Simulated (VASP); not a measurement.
# InSb in VASP: a series of runs

Runs on InSb. Level: LDA. Tasks: single point.

Everything below comes from runs of VASP 6.6.1. Logs are shortened: lines on timing, memory, paths and dates and some standing lists are left out, and cuts for length are marked.

## Step 1: The cell of the first run

The cell holds a slab with vacuum, 16 atoms: a = 9.150 Å, b = 9.150 Å, c = 17.669 Å, α = 90.00°, β = 90.00°, γ = 60.00°.

## Step 2: Single point, LDA

Input file INCAR:

```
ALGO     = Normal         # electronic algorithm
EDIFF    = 1E-6           # SCF threshold, eV
ENCUT    = 520            # plane-wave cutoff, eV
ISIF     = 2              # what is computed and relaxed
ISMEAR   = -1             # smearing method
LASPH    = T              # aspherical terms in the spheres
LCHARG   = F              # write CHGCAR
LREAL    = Auto         
LWAVE    = F              # write WAVECAR
NBANDS   = 86             # bands
NELM     = 60             # most SCF steps
PREC     = Accurate       # precision mode
SIGMA    = 0.1            # smearing width, eV
```

Input file KPOINTS:

```
k-points
0
Gamma
  2 2 1
```

Input file POSCAR:

```
InSb
1.0
    9.1499620000      0.0000000000      0.0000000000
    4.5749810000      7.9240990000      0.0000000000
    0.0000000000      0.0000000000     17.6693200000
In Sb
8 8
Direct
    0.0000000000      0.0000000000      0.0565952736
    0.0000041616      0.4999937532      0.0565952736
    0.5000020765      0.0000000000      0.0565952736
    0.5000062382      0.4999937532      0.0565952736
    0.7460301338      0.6142654200      0.2568236921
    0.6929003823      0.1236481271      0.2538750784
    0.2059563567      0.6519605573      0.2646677971
    0.2142467843      0.1124922846      0.2756189825
    0.1608812244      0.1762724065      0.0752660544
    0.1733254386      0.6583587610      0.0955328219
    0.6631496027      0.1700130198      0.0826517376
    0.6909328191      0.6573996615      0.1031392266
    0.8905826694      0.7891622757      0.3178616947
    0.8660923648      0.2758673257      0.3071991452
    0.4180216005      0.7779307149      0.3235721578
    0.3521806707      0.3279489567      0.3146244451
```

Potentials or basis: VASP PAW LDA potentials, release 64 (In_d, Sb).

Started as:

```bash
cat potpaw_LDA.64/In_d/POTCAR potpaw_LDA.64/Sb/POTCAR > POTCAR
mpirun -np 1 vasp_std > vasp.out
```

OUTCAR:

```text
EDIFF = 1E-6
   ENCUT = 520
   ISIF = 2
   ISMEAR = -1
   LASPH = T
   LREAL = Auto
   NELM = 60
   PREC = Accurate

 ion  position               nearest neighbor table
   1  0.000  0.000  0.057-   9 2.69  11 2.71  10 2.79
   2  0.000  0.500  0.057-  12 2.58   9 2.59  10 2.72
   3  0.500  0.000  0.057-  11 2.68   9 2.71  12 2.84
   4  0.500  0.500  0.057-  11 2.66  10 2.68  12 2.88
   5  0.746  0.614  0.257-  12 2.75  13 2.76  15 2.85  14 2.86
   6  0.693  0.124  0.254-  14 2.75  13 2.89  16 2.92  11 3.05
   7  0.206  0.652  0.265-  13 2.68  16 2.72  15 2.90  10 3.00
   8  0.214  0.112  0.276-  15 2.80  14 2.82  16 2.91   9 3.58
   9  0.161  0.176  0.075-   2 2.59   1 2.69   3 2.71   8 3.58
  10  0.173  0.658  0.096-   4 2.68   2 2.72   1 2.79   7 3.00
  11  0.663  0.170  0.083-   4 2.66   3 2.68   1 2.71   6 3.05
  12  0.691  0.657  0.103-   2 2.58   5 2.75   3 2.84   4 2.88
  13  0.891  0.789  0.318-   7 2.68   5 2.76   6 2.89
  14  0.866  0.276  0.307-   6 2.75   8 2.82   5 2.86
  15  0.418  0.778  0.324-   8 2.80   5 2.85   7 2.90
  16  0.352  0.328  0.315-   7 2.72   8 2.91   6 2.92

  LATTYP: Found a hexagonal cell.
 ALAT       =     9.1499615361
 C/A-ratio  =     1.9310813417

  Lattice vectors:

 A1 = (  -4.5749810000,  -7.9240990000,   0.0000000000)
 A2 = (   9.1499620000,   0.0000000000,   0.0000000000)
 A3 = (   0.0000000000,   0.0000000000,  17.6693200000)

Analysis of symmetry for initial positions (statically):
=====================================================================
 Subroutine PRICEL returns:
 Original cell was already a primitive cell.

 Routine SETGRP: Setting up the symmetry group for a
 hexagonal supercell.

 Subroutine GETGRP returns: Found  1 space group operations
 (whereof  1 operations were pure point group operations)
 out of a pool of 24 trial point group operations.

The static configuration has the point symmetry C_1 .

Analysis of symmetry for dynamics (positions and initial velocities):
=====================================================================
 Subroutine PRICEL returns:
 Original cell was already a primitive cell.

 Routine SETGRP: Setting up the symmetry group for a
 hexagonal supercell.

 Subroutine GETGRP returns: Found  1 space group operations
 (whereof  1 operations were pure point group operations)
 out of a pool of 24 trial point group operations.

The dynamic configuration has the point symmetry C_1 .

 Subroutine INISYM returns: Found  1 space group operations
 (whereof  1 operations are pure point group operations),
 and found     1 'primitive' translations

----------------------------------------------------------------------------------------

                                     Primitive cell

  volume of cell :    1281.1177

  direct lattice vectors                    reciprocal lattice vectors
     9.149962000  0.000000000  0.000000000     0.109290071 -0.063098656  0.000000000
     4.574981000  7.924099000  0.000000000     0.000000000  0.126197313  0.000000000
     0.000000000  0.000000000 17.669320000     0.000000000  0.000000000  0.056595274

  length of vectors
     9.149962000  9.149961536 17.669320000     0.126197306  0.126197313  0.056595274

  position of ions in fractional coordinates (direct lattice)
     0.000000000  0.000000000  0.056595274
     0.000004162  0.499993753  0.056595274
     0.500002077  0.000000000  0.056595274
     0.500006238  0.499993753  0.056595274
     0.746030134  0.614265420  0.256823692
     0.692900382  0.123648127  0.253875078
[... 8 lines left out ...]
     0.418021600  0.777930715  0.323572158
     0.352180671  0.327948957  0.314624445

  ion indices of the primitive-cell ions
   primitive index   ion index
                 1           1
                 2           2
                 3           3
                 4           4
                 5           5
                 6           6
[... 8 lines left out ...]
                15          15
                16          16

----------------------------------------------------------------------------------------

 KPOINTS: k-points

Automatic generation of k-mesh.
 Grid dimensions read from file:
 generate k-points for:    2    2    1

 Generating k-lattice:

  Cartesian coordinates                     Fractional coordinates (reciprocal lattice)
     0.054645036 -0.031549328  0.000000000     0.500000000  0.000000000  0.000000000
     0.000000000  0.063098656  0.000000000     0.000000000  0.500000000  0.000000000
     0.000000000  0.000000000  0.056595274     0.000000000  0.000000000  1.000000000

  Length of vectors
     0.063098653  0.063098656  0.056595274

  Shift w.r.t. Gamma in fractional coordinates (k-lattice)
     0.000000000  0.000000000  0.000000000

 Subroutine IBZKPT returns following result:
 ===========================================

 Found      4 irreducible k-points:

 Following reciprocal coordinates:
            Coordinates               Weight
  0.000000  0.000000  0.000000      1.000000
  0.500000 -0.000000  0.000000      1.000000
  0.500000  0.500000  0.000000      1.000000
  0.000000  0.500000  0.000000      1.000000
   k-points           NKPTS =      4   k-points in BZ     NKDIM =      4   number of bands    NBANDS=     86
   number of dos      NEDOS =    301   number of ions     NIONS =     16
   total plane-waves  NPLWV = 686000
   dimension x,y,z NGX =    70 NGY =   70 NGZ =  140
   dimension x,y,z NGXF=   140 NGYF=  140 NGZF=  280
   ions per type =               8   8
   NGX,Y,Z   is equivalent  to a cutoff of  12.72, 12.72, 13.17 a.u.
   NGXF,Y,Z  is equivalent  to a cutoff of  25.44, 25.44, 26.34 a.u.
 SYSTEM =  unknown system
   PREC   = accura    normal or accurate (medium, high low for compatibility)
   ISTART =      0    job   : 0-new  1-cont  2-samecut
   ICHARG =      2    charge: 1-file 2-atom 10-const
   ISPIN  =      1    spin polarized calculation?
   LNONCOLLINEAR =      F non collinear calculations
   LSORBIT =      F    spin-orbit coupling
   LASPH  =      T    aspherical Exc in radial PAW
   ENCUT  =  520.0 eV  38.22 Ry    6.18 a.u.  17.01 17.01 32.85*2*pi/ulx,y,z
   NELM   =     60;   NELMIN=  2; NELMDL= -5     # of ELM steps
   EDIFF  = 0.1E-05   stopping-criterion for ELM
   LREAL  =      T    real-space projection
   EDIFFG = 0.1E-04   stopping-criterion for IOM
   NSW    =      0    number of steps for IOM
   IBRION =     -1    ionic relax: 0-MD 1-quasi-New 2-CG
   NFREE  =      0    steps in history (QN), initial steepest desc. (CG)
   ISIF   =      2    stress and relaxation
   ISYM   =      2    0-nonsym 1-usesym 2-fastsym
   POTIM  = 0.5000    time-step for ionic-motion
   TEBEG  =    0.0;   TEEND  =   0.0 temperature during run
   PSTRESS=    0.0 pullay stress
   NELECT =     144.0000    total number of electrons
   NUPDOWN=      -1.0000    fix difference up-down
   EMIN   =  10.00;   EMAX   =-10.00  energy-range for DOS
   EFERMI =   0.00;   METHOD = LEGACY
   ISMEAR =    -1;   SIGMA  =   0.10  broadening in eV -4-tet -1-fermi 0-gaus
   EFERMI_NEDOS =   21; number of points for ismear=-14 and -15
   IALGO  =     38    algorithm
   IMIX   =      4    mixing-type and parameters
     AMIX     =   0.40;   BMIX     =  1.00
     AMIX_MAG =   1.60;   BMIX_MAG =  1.00
  volume/ion in A,a.u.               =      80.07       540.34
  Fermi-wavevector in a.u.,A,eV,Ry     =   0.790071  1.493017  8.492917  0.624212
  Thomas-Fermi vector in A             =   1.895339
   LORBIT       =      0    0 simple, 1 ext, 2 COOP (PROOUT), +10 PAW based schemes
   GGA     = CA    functional components
   LHFCALC =     F    Hartree Fock is set to
   AEXX    =    0.0000 exact exchange contribution
   IVDW    =     0    specifies the selected vdW correction
   LEPSILON=     F    determine dielectric tensor
   LRPA    =     F    only Hartree local field effects (RPA)
 non-spin polarized calculation
  energy-cutoff  :      520.00
  volume of cell :     1281.12
 maximum number of plane-waves:     34500
 NGX is ok and might be reduce to    70

 number of electron     144.0000015 magnetization

 Free energy of the ion-electron system (eV)
  ---------------------------------------------------
  ext. energy  EPLUGINS =         0.00000000
  ---------------------------------------------------
  free energy    TOTEN  =       -58.32413158 eV

  energy without entropy =      -58.18613342  energy(sigma->0) =      -58.25513250

 E-fermi :  -0.4503     XC(G=0):  -4.5374

 val. band max:       -0.4653751184   @ k =   0.0000   0.0000   0.0000
 cond. band min:      -0.0761023080   @ k =   0.0000   0.5000   0.0000
 fundamental gap:      0.3892728104
 Fermi energy:        -0.4502805231

 k-point     1 :       0.0000    0.0000    0.0000
  band No.  band energies     occupation
      1     -15.8247      2.00000
      2     -15.7905      2.00000
      3     -15.7386      2.00000
      4     -15.7195      2.00000
      5     -15.6670      2.00000
      6     -15.6558      2.00000
[... 76 lines left out ...]
     83       1.3052      0.00000
     84       1.6284      0.00000

 k-point     2 :       0.5000   -0.0000    0.0000
  band No.  band energies     occupation
      1     -15.8253      2.00000
      2     -15.7848      2.00000
      3     -15.7313      2.00000
      4     -15.7189      2.00000
      5     -15.6667      2.00000
      6     -15.6544      2.00000
[... 76 lines left out ...]
     83       2.5004      0.00000
     84       2.7175      0.00000

 k-point     3 :       0.5000    0.5000    0.0000
  band No.  band energies     occupation
      1     -15.8223      2.00000
      2     -15.7901      2.00000
      3     -15.7308      2.00000
      4     -15.7172      2.00000
      5     -15.6700      2.00000
      6     -15.6546      2.00000
[... 76 lines left out ...]
     83       2.3459      0.00000
     84       2.6642      0.00000

 k-point     4 :       0.0000    0.5000    0.0000
  band No.  band energies     occupation
      1     -15.8242      2.00000
      2     -15.7849      2.00000
      3     -15.7348      2.00000
      4     -15.7155      2.00000
      5     -15.6653      2.00000
      6     -15.6564      2.00000
[... 76 lines left out ...]
     83       2.1572      0.00000
     84       2.4405      0.00000
 [bands above 84 left out]

------------------------ aborting loop because EDIFF is reached ----------------------------------------

  FORCE on cell =-STRESS in cart. coord.  units (eV):
  Direction    XX          YY          ZZ          XY          YZ          ZX
  --------------------------------------------------------------------------------------
  -------------------------------------------------------------------------------------
  Total        4.1993333      3.1874879     -0.6655367     -1.6135522      1.0490159     -1.8089864
  in kB        5.2517241      3.9863011     -0.8323262     -2.0179230      1.3119087     -2.2623347
  external PRESSURE =       2.8018997 kB  Pullay stress =       0.0000000 kB

 VOLUME and BASIS-vectors are now :
 -----------------------------------------------------------------------------
  energy-cutoff  :      520.00
  volume of cell :     1281.12
      direct lattice vectors                 reciprocal lattice vectors
     9.149962000  0.000000000  0.000000000     0.109290071 -0.063098656  0.000000000
     4.574981000  7.924099000  0.000000000     0.000000000  0.126197313  0.000000000
     0.000000000  0.000000000 17.669320000     0.000000000  0.000000000  0.056595274

 POSITION                                       TOTAL-FORCE (eV/Angst)
 -----------------------------------------------------------------------------------
      0.00000      0.00000      1.00000        -0.006350     -0.383796      0.015350
      2.28750      3.96200      1.00000         0.883389      0.318032     -0.538469
      4.57500      0.00000      1.00000        -0.199467     -0.516022      0.089369
      6.86250      3.96200      1.00000         0.798298      0.594978      0.093769
      9.63640      4.86750      4.53790        -0.365749     -0.379280      0.782674
      6.90570      0.97980      4.48580        -0.432966     -0.017021      0.133738
[... 8 lines left out ...]
      7.38390      6.16440      5.71730        -0.446556      0.059466     -0.282487
      4.72280      2.59870      5.55920         0.071796     -1.187004     -0.146092
 -----------------------------------------------------------------------------------
    total drift:                                0.025158      0.018362     -0.076900

  FREE ENERGIE OF THE ION-ELECTRON SYSTEM (eV)
  ---------------------------------------------------
  free  energy   TOTEN  =       -58.3241315781 eV

  energy  without entropy=      -58.1861334231  energy(sigma->0) =      -58.25513250
```

It took 25 min on 1 thread of AMD EPYC 7R43 (Zen 3), shared host; peak memory 1 GiB.

What came out:

```
Free energy            : -58.3241 eV
Largest force          : 2.026 eV/Å
Band gap on the k mesh : 0.01 eV
```

Forces on the atoms (eV/Å):
```
In  -0.006 -0.384  0.015
In   0.883  0.318 -0.538
In  -0.199 -0.516  0.089
In   0.798  0.595  0.094
In  -0.366 -0.379  0.783
In  -0.433 -0.017  0.134
In   0.944  0.064 -0.372
In   0.219  0.340 -0.184
Sb   0.169 -1.062  0.494
Sb  -0.077  0.518  0.150
Sb   0.191 -0.371  0.306
Sb  -1.744  0.790 -0.663
Sb  -0.589  0.818  0.108
Sb   0.585  0.414  0.013
Sb  -0.447  0.059 -0.282
Sb   0.072 -1.187 -0.146
```

Caveat: the smearing spreads over this small gap; there is no dipole correction, which matters where the two faces differ; semilocal functionals underestimate gaps, and a narrow one can read as zero; spin-orbit coupling is left out, which moves the levels of the heavy elements.

(Part 1 of 2 ends here.)

The gap in the log of VASP goes by the Fermi energy; the results here count the filled bands.